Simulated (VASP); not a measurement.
Write the native input for VASP 6.6.1 that does the following.

- Task: single point
- Functional: PBE
- Potentials or basis: VASP PAW PBE potentials, release 64 (Ge_d, S)
- Cutoff: 500 eV
- k mesh: 5 × 12 × 10
- Occupations: fermi-dirac, width 0.02 eV
- Spin: no spin polarisation
- Dipole correction: no
- Further INCAR settings: ALGO = Normal; EDIFF = 1e-06; NBANDS = 50

The structure of GeS lies in POSCAR:

```
GeS
1.0
   10.3997294263      0.0000000000      0.0000000000
    0.0000000000      3.6165630221      0.0000000000
    0.0000000000      0.0000000000      4.2681602049
Ge S
4 4
Direct
    0.6195872299      0.2500000000      0.3722605233
    0.8804127701      0.7500000000      0.8722605233
    0.1195872299      0.2500000000      0.1277394767
    0.3804127701      0.7500000000      0.6277394767
    0.8512626054      0.2500000000      0.4945820148
    0.6487373946      0.7500000000     -0.0054179852
    0.3512626054      0.2500000000      1.0054179852
    0.1487373946      0.7500000000      0.5054179852
```

These files were run (other wordings do the same):

INCAR

```
SYSTEM = GeS
  PREC = Accurate
  ENCUT = 500
  EDIFF = 1E-6
  ISMEAR = -1
  SIGMA = 0.02
  LREAL = .False.
  LASPH = .True.
  NELM = 120
  ALGO = Normal
  ISIF = 2
  LWAVE = .False.
  LCHARG = .False.
  GGA = PE
  NBANDS = 50
  GGA_COMPAT = .False.
```

KPOINTS

```
regular mesh
0
Gamma
  5 12 10
  0 0 0
```

Potentials or basis: VASP PAW PBE potentials, release 64 (Ge_d, S).

Run with:

```sh
$ cat potpaw_PBE.64/Ge_d/POTCAR potpaw_PBE.64/S/POTCAR > POTCAR
$ mpirun -np 1 vasp_std > vasp.out
```

It gave:

```
Pressure               : 2.6 GPa
Largest force          : 0.013 eV/Å
Band gap on the k mesh : 0.94 eV (least direct gap 1.06 eV)
```

Run time: 15 min on 1 thread of AMD EPYC 9755 128-Core Processor, on a shared host, peak memory 0.71 GiB.
